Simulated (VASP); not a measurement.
Here is a VASP 6.6.1 calculation.

Contents of INCAR:

```
SYSTEM = NbTe
PREC = Accurate
ENCUT = 500
EDIFF = 1E-6
ISMEAR = 0
SIGMA = 0.019000000000000003
LREAL = .False.
LASPH = .True.
NELM = 120
ALGO = Normal
ISIF = 2
LWAVE = .False.
LCHARG = .False.
GGA = PE
NBANDS = 16
GGA_COMPAT = .False.
```

KPOINTS

```
Automatic mesh
0
Gamma
  8 8 8
  0 0 0
```

File POSCAR:

```
NbTe
1.0
    3.4257000000      0.0000000000      0.0000000000
    0.0000000000      3.4257000000      0.0000000000
    0.0000000000      0.0000000000      3.4257000000
Nb Te
1 1
Direct
    0.5000000000      0.5000000000      0.5000000000
    0.0000000000      0.0000000000      0.0000000000
```

Potentials or basis: VASP PAW PBE potentials, release 64 (Nb_sv, Te).

Run with:

```sh
$ cat potpaw_PBE.64/Nb_sv/POTCAR potpaw_PBE.64/Te/POTCAR > POTCAR
$ mpirun -np 1 vasp_std > vasp.out
```

Question: Estimate the pressure.

Answer: -0.3 GPa.

Question: Estimate the band gap on the k mesh.

Answer: Zero (an odd number of electrons rules out a gap without spin polarisation).

Caveat: spin-orbit coupling is left out, which moves the levels of the heavy elements; an odd number of electrons without spin polarisation forces a metal; a magnetic or distorted state may lie lower.

Cost: the PBE single point behind this (2 atoms in its input) took 20 s on one MPI rank of Intel Xeon 8481C. The host was shared with other jobs.
